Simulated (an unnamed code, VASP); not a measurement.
**Mg3O2: VASP beside the unnamed code**

Contents of INCAR:

```
SYSTEM = Mg3O2
PREC = Accurate
ENCUT = 600
EDIFF = 1E-6
ISMEAR = 0
SIGMA = 0.1
LREAL = .False.
LASPH = .True.
NELM = 80
ALGO = Normal
ISIF = 3
LWAVE = .False.
LCHARG = .False.
GGA = PE
IBRION = 2
NSW = 90
EDIFFG = -0.04
```

File KPOINTS:

```
regular mesh
0
Gamma
  6 6 6
  0 0 0
```

Contents of POSCAR:

```
Mg3O2
1.0
    2.6561025462      1.5335015200      3.2942096682
   -2.6561025462      1.5335015200      3.2942096682
    0.0000000000     -3.0670030401      3.2942096682
Mg O
3 2
Direct
    0.6666666667      0.3333333333      0.0000000000
    0.3333333333      0.0000000000      0.6666666667
    0.0000000000      0.6666666667      0.3333333333
    0.7500000000      0.7500000000      0.7500000000
    0.2500000000      0.2500000000      0.2500000000
```

Input for the unnamed code:

```yaml
crystal:
  lattice:
    - [2.6561025462, 1.53350152, 3.2942096682]
    - [-2.6561025462, 1.53350152, 3.2942096682]
    - [0.0, -3.0670030401, 3.2942096682]
  atoms:
    - { symbol: Mg, position: [0.6666666667, 0.3333333333, 0.0] }
    - { symbol: Mg, position: [0.3333333333, 0.0, 0.6666666667] }
    - { symbol: Mg, position: [0.0, 0.6666666667, 0.3333333333] }
    - { symbol: O, position: [0.75, 0.75, 0.75] }
    - { symbol: O, position: [0.25, 0.25, 0.25] }
basis:
  ecutwfc: 420
kpoints:
  mp_grid: { grid: [6, 6, 6] }
hamiltonian:
  xc: pbe
scf:
  occupations: { method: gaussian, width: 0.1 }
  lower_state_search: "off"
output:
  forces: true
  stress: true
  eigenvalues: true
relax:
  adjacent_minimum: "off"
  f_tol: 0.04
  max_steps: 70
  cell: { stress_tol: 0.4 }
```

Alike in both runs: task relaxation of cell and atoms; functional PBE; k mesh 6 × 6 × 6; occupations gaussian, width 0.1 eV; no spin polarisation.

|  | VASP | unnamed code |
| --- | --- | --- |
| version | VASP 6.6.1 | unnamed code |
| potentials or method | VASP PAW PBE potentials, release 64 (Mg, O) | scalar-relativistic, plane waves, PAW |
| plane-wave cutoff (eV) | 600 | 420 |
| valence electrons in the cell | 18 | 42 |

The unnamed code gave:

```
gap on the k mesh at the Fermi level, each at its own relaxed structure (eV)  : 1.49
relaxed volume (Å³/atom)                                                      : 23.04
relaxed length of the cell vector where the two differ most in proportion (Å) : 5.318
```

**Question.** Which values does VASP return?

**Answer.** gap on the k mesh at the Fermi level, each at its own relaxed structure (eV): 1.43; relaxed volume (Å³/atom): 21.85; relaxed length of the cell vector where the two differ most in proportion (Å): 5.160.

One of these differences is far larger than is usual between the two programs; its cause wasn't traced. VASP's potentials hold 18 valence electrons a cell and the unnamed code's 42, so a difference there can come from the potentials and not from the codes.

Noted on VASP's run: the volume moved by over 15 %.

Run times:

- unnamed code: 49 s of wall time on 1 thread of an Intel Xeon 6975P-C (Granite Rapids), started by `dft run input.yaml --threads 1 --pin off --max-ram 2560MiB --backend cpu --events-out ev --progress --plain --runs-dir out`.

Each time is that of a single run on a shared host, so it is rough. The unnamed code's time covers its whole relaxation, of 15 steps. The unnamed code was a development build. These times show the scale of the cost.
